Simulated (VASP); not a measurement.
Wanted: the native input for a VASP 6.6.1 run.

```yaml
Task: single point
Functional: LDA
Potentials_or_basis: VASP PAW LDA potentials, release 64 (Hf_pv, Te, S)
Cutoff: 500 eV
k_mesh: 6 × 6 × 3
Occupations: methfessel-paxton, width 0.02 eV
Spin: no spin polarisation
Dipole_correction: no
Further_INCAR_settings: ALGO = Normal; EDIFF = 1e-06; NBANDS = 18
```

The structure of HfTeS lies in POSCAR:

```
HfTeS
1.0
    3.8153820000      0.0000000000      0.0000000000
   -1.9076910000      3.3042180000      0.0000000000
    0.0000000000      0.0000000000      6.6061160000
Hf Te S
1 1 1
Direct
    0.3333333333      0.6666666667      0.0298620000
    0.0000000000      0.0000000000      0.7474250000
    0.6666666667      0.3333333333      0.2227140000
```

One way to write it, as run:

INCAR

```
PREC     = Accurate       # precision mode
ENCUT    = 500            # plane-wave cutoff, eV
EDIFF    = 1E-6           # SCF threshold, eV
ISMEAR   = 1              # smearing method
SIGMA    = 0.02           # smearing width, eV
LREAL    = F              # projectors in reciprocal space
LASPH    = T              # aspherical terms in the spheres
NELM     = 120            # most SCF steps
ALGO     = Normal         # electronic algorithm
ISIF     = 2              # what is computed and relaxed
LWAVE    = F              # write WAVECAR
LCHARG   = F              # write CHGCAR
GGA      = CA             # functional
NBANDS   = 18             # bands
GGA_COMPAT= F
```

KPOINTS

```
regular mesh
0
Gamma
  6 6 3
```

Potentials or basis: VASP PAW LDA potentials, release 64 (Hf_pv, Te, S).

Launch:

```bash
$ cat potpaw_LDA.64/Hf_pv/POTCAR potpaw_LDA.64/Te/POTCAR potpaw_LDA.64/S/POTCAR > POTCAR
$ mpirun -np 1 vasp_std > vasp.out
```

Results of the run:

```
Pressure               : -4.0 GPa
Largest force          : 0.290 eV/Å
Band gap on the k mesh : zero (bands 11 and 12 overlap by 0.08 eV)
```

Caveat: the cell stands under tension; spin-orbit coupling is left out, which moves the levels of the heavy elements.

Wall time 33 s on 1 thread of Intel Xeon 8259CL, on a shared host, peak memory 0.17 GiB.
